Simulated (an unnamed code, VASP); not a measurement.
## One calculation of EuS, two programs

```xyz
2
Lattice="0.0000 2.9242 2.9242 2.9242 0.0000 2.9242 2.9242 2.9242 0.0000" Properties=species:S:1:pos:R:3 pbc="T T T"
Eu    0.0000    0.0000    0.0000
S     2.9242    2.9242    2.9242
```

Alike in both runs: functional PBE; k mesh 10 × 10 × 10; occupations fermi-dirac, width 0.08 eV; collinear spin.

The unnamed code relaxed the structure, and its values are those at the end. VASP's run is a single point on that final structure, the one shown.

```csv
,VASP,unnamed code
version,VASP 6.6.1,unnamed code
potentials or method,"VASP PAW PBE potentials, release 64 (Eu, S)","PAW with the unnamed code's default frozen-core files, scalar-relativistic"
plane-wave cutoff (eV),600,420
valence electrons in the cell,23,23
```

The unnamed code gave:

| Quantity | Value |
| --- | --- |
| pressure (GPa) | 0.0 |
| net moment per atom (μB) | 3.47 |
| size of the moment on the site where the two differ most (μB) | 6.71 |

**Question.** Estimate VASP's values.

**Answer.** Pressure (GPa): -0.2; net moment per atom (μB): 3.47; size of the moment on the site where the two differ most (μB): 6.56.

Site moments also hang on the region over which each program counts them.

Spin-orbit coupling is off throughout.

Time and hardware:

- unnamed code: 26 s of wall time on 1 thread (processor not recorded), started by `dft run input.yaml --threads 1 --pin off --max-ram 3072MiB --backend cpu --events-out ev --progress --plain --runs-dir out`.

Each time is that of a single run on a shared host, so it is rough. The unnamed code's time covers its whole relaxation, of 5 steps. The unnamed code was a development build.
